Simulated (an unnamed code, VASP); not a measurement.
**One calculation of Si, two programs**

The input INCAR:

```
PREC = Accurate
ENCUT = 500
EDIFF = 1E-6
ISMEAR = 0
SIGMA = 0.15
LREAL = False
LASPH = True
NELM = 120
ALGO = Normal
ISIF = 2
LWAVE = False
LCHARG = False
NBANDS = 46
GGA_COMPAT = False
```

File KPOINTS:

```
Automatic mesh
0
Gamma
  7 7 4
```

File POSCAR:

```
Si
1.0
   -3.2836945321      3.2836945321     -3.2836945321
   -3.2836945321     -3.2836945321      3.2836945321
    0.0000000000      7.1144525732      6.0203255552
Si
16
Direct
    0.8310230377      0.9644932693      0.8011418465
    0.3726730377      0.4228432693      0.3011418465
    0.1709566300      1.0335270631      0.9489000000
    0.7126066300      0.4918770631      0.4489000000
    0.5772315293      0.2182847777      0.8466581535
    0.1188815293      0.6766347777      0.3466581535
    0.6462653231      0.5582183700      0.6989000000
    0.1879153231      0.0165683700      0.1989000000
    0.5941902223      0.6102934707      0.0966581535
    0.0525402223      0.1519434707      0.5966581535
    0.1709566300      0.6245596769      0.9489000000
    0.7126066300      0.0829096769      0.4489000000
    0.8479817307      0.3565019623      0.0511418465
    0.3063317307      0.8981519623      0.5511418465
    0.2372979369      0.5582183700      0.6989000000
    0.7789479369      0.0165683700      0.1989000000
```

Input for the unnamed code:

```yaml
crystal:
  lattice:
    - [-3.2836945321, 3.2836945321, -3.2836945321]
    - [-3.2836945321, -3.2836945321, 3.2836945321]
    - [0.0, 7.1144525732, 6.0203255552]
  atoms:
    - { symbol: Si, position: [0.8310230377, 0.9644932693, 0.8011418465] }
    - { symbol: Si, position: [0.3726730377, 0.4228432693, 0.3011418465] }
    - { symbol: Si, position: [0.17095663, 1.0335270631, 0.9489] }
    - { symbol: Si, position: [0.71260663, 0.4918770631, 0.4489] }
    - { symbol: Si, position: [0.5772315293, 0.2182847777, 0.8466581535] }
    - { symbol: Si, position: [0.1188815293, 0.6766347777, 0.3466581535] }
    - { symbol: Si, position: [0.6462653231, 0.55821837, 0.6989] }
    - { symbol: Si, position: [0.1879153231, 0.01656837, 0.1989] }
    - { symbol: Si, position: [0.5941902223, 0.6102934707, 0.0966581535] }
    - { symbol: Si, position: [0.0525402223, 0.1519434707, 0.5966581535] }
    - { symbol: Si, position: [0.17095663, 0.6245596769, 0.9489] }
    - { symbol: Si, position: [0.71260663, 0.0829096769, 0.4489] }
    - { symbol: Si, position: [0.8479817307, 0.3565019623, 0.0511418465] }
    - { symbol: Si, position: [0.3063317307, 0.8981519623, 0.5511418465] }
    - { symbol: Si, position: [0.2372979369, 0.55821837, 0.6989] }
    - { symbol: Si, position: [0.7789479369, 0.01656837, 0.1989] }
basis:
  ecutwfc: 420
kpoints:
  mp_grid: { grid: [7, 7, 4] }
hamiltonian:
  xc: lda
scf:
  occupations: { method: gaussian, width: 0.15 }
output:
  forces: true
  stress: true
  eigenvalues: true
  write_density: true
  write_potential: true
  elf: true
  volumetric_format: npy
```

Alike in both runs: task single point; functional LDA; k mesh 7 × 7 × 4; occupations gaussian, width 0.15 eV; no spin polarisation.

|  | VASP | unnamed code |
| --- | --- | --- |
| version | VASP 6.6.1 | unnamed code |
| potentials or method | VASP PAW LDA potentials, release 64 (Si) | scalar-relativistic, plane waves, PAW |
| plane-wave cutoff (eV) | 500 | 420 |
| valence electrons in the cell | 64 | 64 |

The unnamed code gave:

```
gap on the k mesh at the Fermi level (eV)                     : none
pressure (GPa)                                                : 0.2
traceless stress, the component that is largest in VASP (GPa) : -4.76
rms of the force components (eV/Å)                            : 0.552
```

Problem. Estimate VASP's values.

Solution. gap on the k mesh at the Fermi level (eV): none; pressure (GPa): 0.2; traceless stress, the component that is largest in VASP (GPa): -4.77; rms of the force components (eV/Å): 0.553.

LDA's correlation is that of Perdew and Zunger in VASP and of Perdew and Wang (1992) in the unnamed code. Atom by atom the forces differ by 0.004 eV/Å (rms over components). A gap of «none» marks a metal or a gap that the smearing closes.

Run times:

- unnamed code: 67 s of wall time on 2 threads of an Intel Xeon Platinum 8259CL (Skylake/Cascade Lake), started by `dft run input.yaml --threads 2 --pin off --max-ram 5120MiB --backend cpu --events-out ev --progress --plain --runs-dir out`.

Each run was timed once on a shared host, so it is rough. A time includes anything else that the run computed. The unnamed code was a development build. These times show the scale of the cost.
